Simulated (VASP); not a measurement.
# ZrO2 (P4_2/nmc) in VASP: further runs

The runs below take ZrO2 through electric field gradients, with PBEsol.

Program: VASP 6.6.1. These are calculated values, not measurements. Logs are shortened: lines on timing, memory, paths and dates and some standing lists are left out, and cuts for length are marked.

## (1) The cell of the first run

Symmetry: P4_2/nmc, No. 137, tetragonal system. Conventional cell: a = 3.560 Å, b = 3.560 Å, c = 5.177 Å, α = 90.00°, β = 90.00°, γ = 90.00°. Within 2.7 Å of Zr (site symmetry -4m2) lie 8 O at 2.07 to 2.35 Å. O (site symmetry 2mm) has 4 Zr at 2.07 to 2.35 Å and 6 O at 2.56 to 2.59 Å within 2.7 Å.

## (2) Electric field gradients, PBEsol (equal xx and yy strain of -1 %)

Contents of INCAR:

```
  PREC = Accurate
  ENCUT = 520
  EDIFF = 1E-8
  ISMEAR = -1
  SIGMA = 0.01
  LREAL = F
  LASPH = T
  NELM = 120
  ALGO = Normal
  ISIF = 2
  LWAVE = F
  LCHARG = F
  GGA = PS
  LEFG = T
  NBANDS = 33
  GGA_COMPAT = F
```

Contents of KPOINTS:

```
regular mesh
0
Gamma
  6 6 4
```

Contents of POSCAR:

```
ZrO2
1.0
    3.5601390000      0.0000000000      0.0000000000
    0.0000000000      3.5601390000      0.0000000000
    0.0000000000      0.0000000000      5.1770000000
Zr O
2 4
Direct
    0.0000000000      0.0000000000      0.0000000000
    0.5000000000      0.5000000000      0.5000000000
    0.0000000000      0.5000000000      0.2030000000
    0.0000000000      0.5000000000      0.7030000000
    0.5000000000      0.0000000000      0.2970000000
    0.5000000000      0.0000000000      0.7970000000
```

Potentials or basis: VASP PAW PBE potentials, release 64 (Zr_sv, O).

Started as:

```console
$ cat potpaw_PBE.64/Zr_sv/POTCAR potpaw_PBE.64/O/POTCAR > POTCAR
$ mpirun -np 1 vasp_std > vasp.out
```

OUTCAR:

```text
PREC = Accurate
   ENCUT = 520
   EDIFF = 1E-8
   ISMEAR = -1
   LREAL = F
   LASPH = T
   NELM = 120
   ISIF = 2
   GGA = PS

 ion  position               nearest neighbor table
   1  0.000  0.000  0.000-   3 2.07   6 2.07   3 2.07   6 2.07   5 2.35   4 2.35   5 2.35   4 2.35
                             2 3.61   2 3.61   2 3.61   2 3.61   2 3.61   2 3.61   2 3.61   2 3.61
   2  0.500  0.500  0.500-   4 2.07   5 2.07   5 2.07   4 2.07   3 2.35   6 2.35   3 2.35   6 2.35
                             1 3.61   1 3.61   1 3.61   1 3.61   1 3.61   1 3.61   1 3.61   1 3.61
   3  0.000  0.500  0.203-   1 2.07   1 2.07   2 2.35   2 2.35
   4  0.000  0.500  0.703-   2 2.07   2 2.07   1 2.35   1 2.35
   5  0.500  0.000  0.297-   2 2.07   2 2.07   1 2.35   1 2.35
   6  0.500  0.000  0.797-   1 2.07   1 2.07   2 2.35   2 2.35

  LATTYP: Found a simple tetragonal cell.
 ALAT       =     3.5601390000
 C/A-ratio  =     1.4541567057

  Lattice vectors:

 A1 = (   3.5601390000,   0.0000000000,   0.0000000000)
 A2 = (   0.0000000000,   3.5601390000,   0.0000000000)
 A3 = (   0.0000000000,   0.0000000000,   5.1770000000)

Analysis of symmetry for initial positions (statically):
=====================================================================
 Subroutine PRICEL returns:
 Original cell was already a primitive cell.

 Routine SETGRP: Setting up the symmetry group for a
 simple tetragonal supercell.

 Subroutine GETGRP returns: Found 16 space group operations
 (whereof  8 operations were pure point group operations)
 out of a pool of 16 trial point group operations.

The static configuration has the point symmetry D_2d.
 The point group associated with its full space group is D_4h.

Analysis of symmetry for dynamics (positions and initial velocities):
=====================================================================
 Subroutine PRICEL returns:
 Original cell was already a primitive cell.

 Routine SETGRP: Setting up the symmetry group for a
 simple tetragonal supercell.

 Subroutine GETGRP returns: Found 16 space group operations
 (whereof  8 operations were pure point group operations)
 out of a pool of 16 trial point group operations.

The dynamic configuration has the point symmetry D_2d.
[... 162 lines left out ...]

 k-point     1 :       0.0000    0.0000    0.0000
  band No.  band energies     occupation
      1     -40.6451      2.00000
      2     -40.5827      2.00000
      3     -19.3467      2.00000
      4     -18.7308      2.00000
      5     -18.7308      2.00000
      6     -18.5881      2.00000
[... 853 lines left out ...]
     32      15.6643      0.00000
     33      15.8540      0.00000

 [... further k-points ...]

------------------------ aborting loop because EDIFF is reached ----------------------------------------

  FORCE on cell =-STRESS in cart. coord.  units (eV):
  Direction    XX          YY          ZZ          XY          YZ          ZX
  --------------------------------------------------------------------------------------
  -------------------------------------------------------------------------------------
  Total        1.9782916      1.9782916      0.6466679      0.0000000      0.0000000      0.0000000
  in kB       48.3046355     48.3046355     15.7899167      0.0000000      0.0000000      0.0000000
  external PRESSURE =      37.4663959 kB  Pullay stress =       0.0000000 kB

 VOLUME and BASIS-vectors are now :
 -----------------------------------------------------------------------------
  energy-cutoff  :      520.00
  volume of cell :       65.62
      direct lattice vectors                 reciprocal lattice vectors
     3.560139000  0.000000000  0.000000000     0.280887909  0.000000000  0.000000000
     0.000000000  3.560139000  0.000000000     0.000000000  0.280887909  0.000000000
     0.000000000  0.000000000  5.177000000     0.000000000  0.000000000  0.193162063

 POSITION                                       TOTAL-FORCE (eV/Angst)
 -----------------------------------------------------------------------------------
      0.00000      0.00000      0.00000         0.000000     -0.000000     -0.000000
      1.78007      1.78007      2.58850         0.000000      0.000000     -0.000000
      0.00000      1.78007      1.05093        -0.000000     -0.000000      0.035772
      0.00000      1.78007      3.63943         0.000000     -0.000000      0.035772
      1.78007      0.00000      1.53757        -0.000000     -0.000000     -0.035772
      1.78007      0.00000      4.12607         0.000000     -0.000000     -0.035772
 -----------------------------------------------------------------------------------
    total drift:                                0.000000      0.000000      0.000000

  FREE ENERGIE OF THE ION-ELECTRON SYSTEM (eV)
  ---------------------------------------------------
  free  energy   TOTEN  =       -59.9577989567 eV

  energy  without entropy=      -59.9577989567  energy(sigma->0) =      -59.95779896

 Electric field gradients (V/A^2)
---------------------------------------------------------------------
 ion       V_xx      V_yy      V_zz      V_xy      V_xz      V_yz
---------------------------------------------------------------------
   1     -22.402   -22.402    44.805     0.000     0.000     0.000
   2     -22.402   -22.402    44.805     0.000     0.000     0.000
   3      10.394    -9.427    -0.967     0.000    -0.000    -0.000
   4      -9.427    10.394    -0.967     0.000    -0.000     0.000
   5      10.394    -9.427    -0.967    -0.000    -0.000    -0.000
   6      -9.427    10.394    -0.967     0.000     0.000     0.000
---------------------------------------------------------------------

 Electric field gradients after diagonalization (V/A^2)
 (convention: |V_zz| > |V_xx| > |V_yy|)
----------------------------------------------------------------------
 ion       V_xx      V_yy      V_zz     asymmetry (V_yy - V_xx)/ V_zz
----------------------------------------------------------------------
   1     -22.402   -22.402    44.805       0.000
   2     -22.402   -22.402    44.805       0.000
   3      -9.427    -0.967    10.394       0.814
   4      -9.427    -0.967    10.394       0.814
   5      -9.427    -0.967    10.394       0.814
   6      -9.427    -0.967    10.394       0.814
----------------------------------------------------------------------

           NMR quadrupolar parameters

 Cq : quadrupolar parameter    Cq=e*Q*V_zz/h
 eta: asymmetry parameters     (V_yy - V_xx)/ V_zz
 Q  : nuclear electric quadrupole moment in mb (millibarn)
----------------------------------------------------------------------
 ion       Cq(MHz)       eta       Q (mb)
----------------------------------------------------------------------
   1       0.108       0.000       1.000
   2       0.108       0.000       1.000
   3       0.025       0.814       1.000
   4       0.025       0.814       1.000
   5       0.025       0.814       1.000
   6       0.025       0.814       1.000
----------------------------------------------------------------------
```

OSZICAR:

```text
N       E                     dE             d eps       ncg     rms          rms(c)
DAV:   1     0.422553363533E+03    0.42255E+03   -0.27510E+04  1980   0.150E+03
DAV:   2    -0.422095484747E+02   -0.46476E+03   -0.44272E+03  2542   0.408E+02
DAV:   3    -0.697820450761E+02   -0.27572E+02   -0.27414E+02  2951   0.939E+01
DAV:   4    -0.711243776995E+02   -0.13423E+01   -0.13411E+01  2838   0.162E+01
DAV:   5    -0.711507139118E+02   -0.26336E-01   -0.26335E-01  2729   0.212E+00    0.386E+01
DAV:   6    -0.600314786611E+02    0.11119E+02   -0.44017E+01  2373   0.438E+01    0.148E+01
DAV:   7    -0.600232931077E+02    0.81856E-02   -0.34050E+00  2914   0.986E+00    0.103E+01
DAV:   8    -0.599808291874E+02    0.42464E-01   -0.59737E-01  2299   0.535E+00    0.245E+00
DAV:   9    -0.599573309155E+02    0.23498E-01   -0.14876E-01  2419   0.215E+00    0.755E-01
DAV:  10    -0.599582805577E+02   -0.94964E-03   -0.17594E-02  2377   0.111E+00    0.537E-01
DAV:  11    -0.599578025150E+02    0.47804E-03   -0.26638E-03  2465   0.437E-01    0.512E-02
DAV:  12    -0.599577977635E+02    0.47515E-05   -0.18813E-04  2635   0.907E-02    0.387E-02
DAV:  13    -0.599577986176E+02   -0.85412E-06   -0.90753E-06  2409   0.231E-02    0.667E-03
DAV:  14    -0.599577990466E+02   -0.42899E-06   -0.17252E-06  2822   0.871E-03    0.129E-03
DAV:  15    -0.599577989923E+02    0.54290E-07   -0.92652E-08  2644   0.198E-03    0.157E-03
DAV:  16    -0.599577989560E+02    0.36299E-07   -0.93277E-09  1633   0.687E-04    0.223E-04
DAV:  17    -0.599577989567E+02   -0.70850E-09   -0.29502E-09  1450   0.318E-04
   1 F= -.59957799E+02 E0= -.59957799E+02  d E =-.372606E-15
```

It took 1.8 min on 1 thread of Intel Xeon 8259CL, shared host; peak memory 0.2 GiB.

Results:

| Property | Result |
| --- | --- |
| Free energy | -59.9578 eV |
| Pressure | 3.7 GPa |
| Largest force | 0.036 eV/Å |
| Band gap on the k mesh | 4.06 eV (least direct gap 4.15 eV) |
| Largest electric field gradient by atom | Zr +44.8; O +10.4 V/Å² |

Forces on the atoms (eV/Å):
```
Zr   0.000  0.000  0.000
Zr   0.000  0.000  0.000
O    0.000  0.000  0.036
O    0.000  0.000  0.036
O    0.000  0.000 -0.036
O    0.000  0.000 -0.036
```

Levels at points of the mesh, in eV from the valence-band top:
```csv
k point,band 21,band 22,band 23,band 24,band 25,band 26,band 27,band 28
"(0.00, 0.00, 0.00)",-0.66,-0.19,-0.10,-0.10,4.06,4.53,5.16,5.35
"(0.50, 0.00, 0.00)",-1.49,-1.49,-0.17,-0.17,4.49,4.49,5.46,5.46
"(0.50, 0.50, 0.00)",-0.98,-0.98,-0.29,-0.29,5.24,5.24,5.34,5.34
"(0.00, 0.00, 0.50)",-0.47,-0.47,-0.01,-0.01,4.64,4.64,5.19,5.19
"(0.50, 0.00, 0.50)",-1.31,-1.31,-0.92,-0.92,4.60,4.60,4.84,4.84
"(0.50, 0.50, 0.50)",-1.37,-1.37,0.00,0.00,5.29,5.29,5.61,5.61
```

Electric field gradients, principal values (V/Å²):
| atom | least | middle | greatest (by size) |
| --- | --- | --- | --- |
| 1 Zr | -22.402 | -22.402 | 44.805 |
| 2 Zr | -22.402 | -22.402 | 44.805 |
| 3 O | -0.967 | -9.427 | 10.394 |
| 4 O | -0.967 | -9.427 | 10.394 |
| 5 O | -0.967 | -9.427 | 10.394 |
| 6 O | -0.967 | -9.427 | 10.394 |

Caveat: the cell differs from its parent crystal (equal xx and yy strain of -1 %); the cell stands under pressure; without QUAD_EFG the Cq values of the log hold for a quadrupole moment of 1 mb, not for the nuclei; the PAW data sets were made with another functional, which shifts forces and pressure a little. A k mesh can miss the band edges.

## (3) Electric field gradients, PBEsol (zz strain of +1 %)

Contents of INCAR:

```
PREC     = Accurate       # precision mode
ENCUT    = 520            # plane-wave cutoff, eV
EDIFF    = 1E-8           # SCF threshold, eV
ISMEAR   = -1             # smearing method
SIGMA    = 0.01           # smearing width, eV
LREAL    = F              # projectors in reciprocal space
LASPH    = T              # aspherical terms in the spheres
NELM     = 120            # most SCF steps
ALGO     = Normal         # electronic algorithm
ISIF     = 2              # what is computed and relaxed
LWAVE    = F              # write WAVECAR
LCHARG   = F              # write CHGCAR
GGA      = PS             # functional
LEFG     = T            
NBANDS   = 33             # bands
GGA_COMPAT= F
```

Contents of KPOINTS:

```
Automatic mesh
0
Gamma
  6 6 4
```

Changes to POSCAR since step 2:

```diff
@@ -2,5 +2,5 @@
 1.0
-    3.5601390000      0.0000000000      0.0000000000
-    0.0000000000      3.5601390000      0.0000000000
-    0.0000000000      0.0000000000      5.1770000000
+    3.5961000000      0.0000000000      0.0000000000
+    0.0000000000      3.5961000000      0.0000000000
+    0.0000000000      0.0000000000      5.2287700000
 Zr O
```

Potentials or basis: VASP PAW PBE potentials, release 64 (Zr_sv, O).

Started as:

```console
$ cat potpaw_PBE.64/Zr_sv/POTCAR potpaw_PBE.64/O/POTCAR > POTCAR
$ mpirun -np 1 vasp_std > vasp.out
```

OUTCAR:

```text
PREC = Accurate
   ENCUT = 520
   EDIFF = 1E-8
   ISMEAR = -1
   LREAL = F
   LASPH = T
   NELM = 120
   ISIF = 2
   GGA = PS

 ion  position               nearest neighbor table
   1  0.000  0.000  0.000-   3 2.09   6 2.09   3 2.09   6 2.09   5 2.38   4 2.38   5 2.38   4 2.38
                             2 3.65   2 3.65   2 3.65   2 3.65   2 3.65   2 3.65   2 3.65   2 3.65
   2  0.500  0.500  0.500-   4 2.09   5 2.09   5 2.09   4 2.09   3 2.38   6 2.38   3 2.38   6 2.38
                             1 3.65   1 3.65   1 3.65   1 3.65   1 3.65   1 3.65   1 3.65   1 3.65
   3  0.000  0.500  0.203-   1 2.09   1 2.09   2 2.38   2 2.38
   4  0.000  0.500  0.703-   2 2.09   2 2.09   1 2.38   1 2.38
   5  0.500  0.000  0.297-   2 2.09   2 2.09   1 2.38   1 2.38
   6  0.500  0.000  0.797-   1 2.09   1 2.09   2 2.38   2 2.38

  LATTYP: Found a simple tetragonal cell.
 ALAT       =     3.5961000000
 C/A-ratio  =     1.4540112900

  Lattice vectors:

 A1 = (   3.5961000000,   0.0000000000,   0.0000000000)
 A2 = (   0.0000000000,   3.5961000000,   0.0000000000)
 A3 = (   0.0000000000,   0.0000000000,   5.2287700000)

Analysis of symmetry for initial positions (statically):
[... 1084 lines left out ...]
    total drift:                                0.000000      0.000000      0.000000

  FREE ENERGIE OF THE ION-ELECTRON SYSTEM (eV)
  ---------------------------------------------------
  free  energy   TOTEN  =       -59.9604312060 eV

  energy  without entropy=      -59.9604312060  energy(sigma->0) =      -59.96043121

 Electric field gradients (V/A^2)
---------------------------------------------------------------------
 ion       V_xx      V_yy      V_zz      V_xy      V_xz      V_yz
---------------------------------------------------------------------
   1     -21.697   -21.697    43.395    -0.000    -0.000    -0.000
   2     -21.697   -21.697    43.395     0.000    -0.000    -0.000
   3       9.040    -7.902    -1.138     0.000     0.000     0.000
   4      -7.902     9.040    -1.138    -0.000     0.000     0.000
   5       9.040    -7.902    -1.138    -0.000    -0.000    -0.000
   6      -7.902     9.040    -1.138    -0.000     0.000     0.000
---------------------------------------------------------------------

 Electric field gradients after diagonalization (V/A^2)
 (convention: |V_zz| > |V_xx| > |V_yy|)
----------------------------------------------------------------------
 ion       V_xx      V_yy      V_zz     asymmetry (V_yy - V_xx)/ V_zz
----------------------------------------------------------------------
   1     -21.697   -21.697    43.395       0.000
   2     -21.697   -21.697    43.395       0.000
   3      -7.902    -1.138     9.040       0.748
   4      -7.902    -1.138     9.040       0.748
   5      -7.902    -1.138     9.040       0.748
   6      -7.902    -1.138     9.040       0.748
----------------------------------------------------------------------

           NMR quadrupolar parameters

 Cq : quadrupolar parameter    Cq=e*Q*V_zz/h
 eta: asymmetry parameters     (V_yy - V_xx)/ V_zz
 Q  : nuclear electric quadrupole moment in mb (millibarn)
----------------------------------------------------------------------
 ion       Cq(MHz)       eta       Q (mb)
----------------------------------------------------------------------
   1       0.105       0.000       1.000
   2       0.105       0.000       1.000
   3       0.022       0.748       1.000
   4       0.022       0.748       1.000
   5       0.022       0.748       1.000
   6       0.022       0.748       1.000
----------------------------------------------------------------------
```

OSZICAR:

```text
N       E                     dE             d eps       ncg     rms          rms(c)
DAV:   1     0.417546895327E+03    0.41755E+03   -0.27112E+04  1980   0.149E+03
DAV:   2    -0.433543764514E+02   -0.46090E+03   -0.43963E+03  2600   0.404E+02
DAV:   3    -0.699352858892E+02   -0.26581E+02   -0.26424E+02  2926   0.910E+01
DAV:   4    -0.712734741432E+02   -0.13382E+01   -0.13367E+01  2880   0.159E+01
DAV:   5    -0.712972008588E+02   -0.23727E-01   -0.23725E-01  2687   0.204E+00    0.361E+01
DAV:   6    -0.600778998386E+02    0.11219E+02   -0.45341E+01  2379   0.436E+01    0.138E+01
DAV:   7    -0.600361778523E+02    0.41722E-01   -0.35498E+00  2882   0.101E+01    0.966E+00
DAV:   8    -0.599800563722E+02    0.56121E-01   -0.62249E-01  2332   0.544E+00    0.220E+00
DAV:   9    -0.599597571941E+02    0.20299E-01   -0.14016E-01  2468   0.208E+00    0.755E-01
DAV:  10    -0.599609806257E+02   -0.12234E-02   -0.18380E-02  2396   0.111E+00    0.530E-01
DAV:  11    -0.599604420823E+02    0.53854E-03   -0.30711E-03  2464   0.462E-01    0.681E-02
DAV:  12    -0.599604292397E+02    0.12843E-04   -0.22021E-04  2587   0.101E-01    0.337E-02
DAV:  13    -0.599604308351E+02   -0.15954E-05   -0.10424E-05  2449   0.242E-02    0.831E-03
DAV:  14    -0.599604313153E+02   -0.48023E-06   -0.20780E-06  2769   0.982E-03    0.223E-03
DAV:  15    -0.599604312444E+02    0.70882E-07   -0.14346E-07  2620   0.256E-03    0.153E-03
DAV:  16    -0.599604312008E+02    0.43568E-07   -0.14838E-08  1820   0.780E-04    0.268E-04
DAV:  17    -0.599604312060E+02   -0.51559E-08   -0.28997E-09  1508   0.298E-04
   1 F= -.59960431E+02 E0= -.59960431E+02  d E =-.427346E-11
```

stdout:

```text
POSCAR found type information on POSCAR ZrO
 POSCAR found :  2 types and       6 ions
 scaLAPACK will be used
 -----------------------------------------------------------------------------
|                                                                             |
|                                                                             |
|     You enforced a specific xc type in the INCAR file but a different       |
|     I HOPE YOU KNOW WHAT YOU ARE DOING!                                     |
|                                                                             |
 -----------------------------------------------------------------------------

 LDA part: xc-table for (Slater+PW92), standard interpolation
 POSCAR, INCAR and KPOINTS ok, starting setup
 FFT: planning ... GRIDC
 FFT: planning ... GRID_SOFT
 FFT: planning ... GRID
 WAVECAR not read
 entering main loop
ion   1

ion   2

ion   3

ion   4

ion   5

ion   6
```

Run time: 2 min. Hardware: 1 thread of Intel Xeon 8259CL, shared host; peak memory 0.2 GiB.

What came out:

* Free energy: -59.9604 eV
* Pressure: -3.7 GPa
* Largest force: 0.112 eV/Å
* Band gap on the k mesh: 3.96 eV (least direct gap 4.04 eV)
* Largest electric field gradient by atom: Zr +43.4; O +9.0 V/Å²

Forces on the atoms (eV/Å):
```
Zr   0.000  0.000  0.000
Zr   0.000  0.000  0.000
O    0.000  0.000 -0.112
O    0.000  0.000 -0.112
O    0.000  0.000  0.112
O    0.000  0.000  0.112
```

Levels at points of the mesh, in eV from the valence-band top:
```tsv
k point	band 20	band 21	band 22	band 23	band 24	band 25	band 26	band 27	band 28	band 29
(0.00, 0.00, 0.00)	-1.27	-0.63	-0.19	-0.08	-0.08	3.96	4.40	5.02	5.18	6.43
(0.50, 0.00, 0.00)	-2.10	-1.46	-1.46	-0.17	-0.17	4.37	4.37	5.29	5.29	6.63
(0.50, 0.50, 0.00)	-1.07	-0.95	-0.95	-0.29	-0.29	5.09	5.09	5.18	5.18	6.26
(0.00, 0.00, 0.50)	-2.71	-0.50	-0.50	0.00	0.00	4.52	4.52	5.03	5.03	8.29
(0.50, 0.00, 0.50)	-1.88	-1.29	-1.29	-0.91	-0.91	4.47	4.47	4.71	4.71	6.43
(0.50, 0.50, 0.50)	-1.86	-1.34	-1.34	0.00	0.00	5.13	5.13	5.44	5.44	6.48
```

Electric field gradients, principal values (V/Å²):
```tsv
atom	least	middle	greatest (by size)
1 Zr	-21.697	-21.697	43.395
2 Zr	-21.697	-21.697	43.395
3 O	-1.138	-7.902	9.040
4 O	-1.138	-7.902	9.040
5 O	-1.138	-7.902	9.040
6 O	-1.138	-7.902	9.040
```

Caveat: the cell differs from its parent crystal (zz strain of +1 %); the cell stands under tension; without QUAD_EFG the Cq values of the log hold for a quadrupole moment of 1 mb, not for the nuclei; the PAW data sets were made with another functional, which shifts forces and pressure a little. A k mesh can miss the band edges.

(Continued in part 2 of 2.)
